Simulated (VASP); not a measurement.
Runs of VASP 6.6.1 on MnAu. The structure is that of space group Pm-3m (No. 221), or close to it. The cells are those of the table. 

```tsv
cell	k mesh	cutoff (eV)	gap on the mesh (eV)	pressure (GPa)	moment (μB)
a = 2.842 Å, 2 atoms	14 × 14 × 14	520	none	90.1	(b)
a = 3.080 Å, 2 atoms	14 × 14 × 14	520	none	11.7	(c)
a = 3.208 Å, 2 atoms	6 × 6 × 6	500	none	-5.8	4.10
a = 2.936 Å, 2 atoms	14 × 14 × 14	520	none	49.9	3.56
a = 3.127 Å, 2 atoms	14 × 14 × 14	520	none	(a)	3.98
```

Alike in all rows: task single point; level PBEsol; potentials or basis VASP PAW PBE potentials, release 64 (Mn_pv, Au); spin collinear, ferromagnetic start; smearing gaussian 0.1 eV.

Q: Fill in the values left out.

A: (a) 3.8; (b) 3.17; (c) 3.91.

Caveats: the PAW data sets were made with another functional, which shifts forces and pressure a little; spin-orbit coupling is left out, which moves the levels of the heavy elements; the cell stands under pressure (at least some runs); the cell stands under tension (at least some runs).

A k mesh can miss the band edges, and the runs leave out spin-orbit coupling on Au.

A gap of «none» marks levels without a gap at the run's occupations.

Time and hardware: 5 timed runs behind this (PBEsol single point; inputs of 2 atoms) needed 22 s to 3 min of wall time each (median 2.3 min), on one MPI rank of Intel Xeon 8481C or virtual AMD Turin. Launch command: `mpirun -np 1 vasp_std > vasp.out`. The hosts were shared with other jobs, which can slow a run.
